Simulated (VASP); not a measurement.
Input of a VASP 6.6.1 run:

The input INCAR:

```
ALGO = Normal
EDIFF = 1E-6
ENCUT = 500
GGA = PE
GGA_COMPAT = F
ISIF = 2
ISMEAR = 0
LASPH = T
LCHARG = F
LREAL = F
LWAVE = F
NBANDS = 36
NELM = 120
PREC = Accurate
SIGMA = 0.2
```

KPOINTS

```
k-points
0
Gamma
  3 3 2
```

The input POSCAR:

```
Sn2Sb3Te2
1.0
    2.8951998930     -5.8120731196      0.0000000000
    2.8951998930      5.8120731196      0.0000000000
    0.0000000000      0.0000000000      9.3439731533
Sn Sb Te
2 3 2
Direct
    0.0000000000      0.0000000000      0.1715682124
    0.0000000000      0.0000000000      0.8284317876
    0.7761730984      0.2238269016      0.0000000000
    0.2238269016      0.7761730984      0.0000000000
    0.5000000000      0.5000000000      0.5000000000
    0.5000000000      0.5000000000      0.0000000000
    0.0000000000      0.0000000000      0.5000000000
```

Potentials or basis: VASP PAW PBE potentials, release 64 (Sn_d, Sb, Te).

Launch:

```bash
$ cat potpaw_PBE.64/Sn_d/POTCAR potpaw_PBE.64/Sb/POTCAR potpaw_PBE.64/Te/POTCAR > POTCAR
$ mpirun -np 1 vasp_std > vasp.out
```

Problem. Predict the band gap on the k mesh.

Solution. Zero (an odd number of electrons rules out a gap without spin polarisation).

Problem. Predict the pressure.

Solution. 0.0 GPa.

Problem. Estimate the largest force.

Solution. 0.041 eV/Å.

Stress tensor (GPa, compression positive):
```
-0.29  0.00  0.00
 0.00  0.43  0.00
 0.00  0.00 -0.10
```

Caveat: the k points lie up to 0.40 Å⁻¹ apart, too coarse for converged energies and pressures of a metal; spin-orbit coupling is left out, which moves the levels of the heavy elements; an odd number of electrons without spin polarisation forces a metal; a magnetic or distorted state may lie lower.

Timing: the PBE single point behind this (7 atoms in its input) took 3.5 min (wall time) on one MPI rank of Intel Xeon 8481C. The host was shared with other jobs.
